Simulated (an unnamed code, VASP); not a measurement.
Two plane-wave programs on WS2F

INCAR

```
SYSTEM = WS2F
PREC = Accurate
ENCUT = 520
EDIFF = 1E-6
ISMEAR = 0
SIGMA = 0.1
LREAL = .FALSE.
LASPH = .TRUE.
NELM = 200
ALGO = Normal
ISIF = 2
LWAVE = .FALSE.
LCHARG = .TRUE.
ISPIN = 2
MAGMOM = 0 0 0 1
LORBIT = 11
LMAXMIX = 4
LDIPOL = .TRUE.
IDIPOL = 3
DIPOL = 0.5 0.5 0.306
GGA = PE
IVDW = 12
LELF = .TRUE.
LVHAR = .TRUE.
LVACPOTAV = .TRUE.
NBANDS = 28
GGA_COMPAT = .FALSE.
NELMDL = -8
```

The input KPOINTS:

```
Automatic mesh
0
G
  9 9 1
  0 0 0
```

File POSCAR:

```
WS2F
1.0
    3.1686762138      0.0000000000      0.0000000000
   -1.5843381069      2.7441540975      0.0000000000
    0.0000000000      0.0000000000     20.1857338890
W S F
1 2 1
Direct
    0.0000000000      0.0000000000      0.2770702802
    0.3333333333      0.6666666667      0.3559808094
    0.6666666667      0.3333333333      0.1981597509
    0.7777777778      0.2222222222      0.3926403634
```

Input for the unnamed code:

```yaml
crystal:
  lattice:
    - [3.1686762138, 0.0, 0.0]
    - [-1.5843381069, 2.7441540975, 0.0]
    - [0.0, 0.0, 20.185733889]
  atoms:
    - { symbol: W, position: [0.0, 0.0, 0.2770702802] }
    - { symbol: S, position: [0.3333333333, 0.6666666667, 0.3559808094] }
    - { symbol: S, position: [0.6666666667, 0.3333333333, 0.1981597509] }
    - { symbol: F, position: [0.7777777778, 0.2222222222, 0.3926403634], spin: 1.0 }
basis:
  ecutwfc: 420
kpoints:
  mp_grid: { grid: [9, 9, 1] }
hamiltonian:
  xc: pbe
  pseudopotentials: { kind: paw, paw: { folder: soft_1 } }
  dispersion: d3bj
scf:
  occupations: { method: gaussian, width: 0.1 }
output:
  forces: true
  eigenvalues: true
  populations: true
magnetization:
  spin_polarized: true
efield:
  axis: 3
  dipole_correction: true
  ramp_width: 0.04
```

Alike in both runs: task single point; functional PBE; dispersion D3(BJ); k mesh 9 × 9 × 1; occupations gaussian, width 0.1 eV; collinear spin.

|  | VASP | unnamed code |
| --- | --- | --- |
| version | VASP 6.6.1 | unnamed code |
| potentials or method | VASP PAW PBE potentials, release 64 (W_sv, S, F), cutoff 520 eV | scalar-relativistic, plane waves, PAW |
| valence electrons in the cell | 33 | 33 |

VASP gave:

| Property | Result |
| --- | --- |
| gap on the k mesh at the Fermi level (eV) | none |
| rms of the force components (eV/Å) | 2.347 |
| net moment per atom (μB) | 0.00 |
| work function, face that differs most (eV) | 4.98 |

Problem. What did the unnamed code give for the same quantities?

Solution. gap on the k mesh at the Fermi level (eV): none; rms of the force components (eV/Å): 2.351; net moment per atom (μB): 0.00; work function, face that differs most (eV): 5.01.

Atom by atom the forces differ by 0.010 eV/Å (rms over components). A gap of «none» marks a metal or a gap that the smearing closes. The unnamed code's warnings: seeded moment not kept.

Neither program's run includes spin-orbit coupling.

Time and hardware:

|  | unnamed code | VASP |
| --- | --- | --- |
| wall time | 51 s | not given |
| run on | 1 thread | 1 core |
| processor | Arm Neoverse N1 | Intel Xeon 8259CL |
| launch command | `dft run input.yaml --threads 1 --pin off --max-ram 3072MiB --backend cpu --events-out ev --progress --plain --runs-dir out` | `mpirun -np 1 vasp_std > vasp.out` |

Each run was timed once on a host shared with other jobs, which can slow it. A time includes anything else that the run computed. The unnamed code was a development build. These times show the scale of the cost.
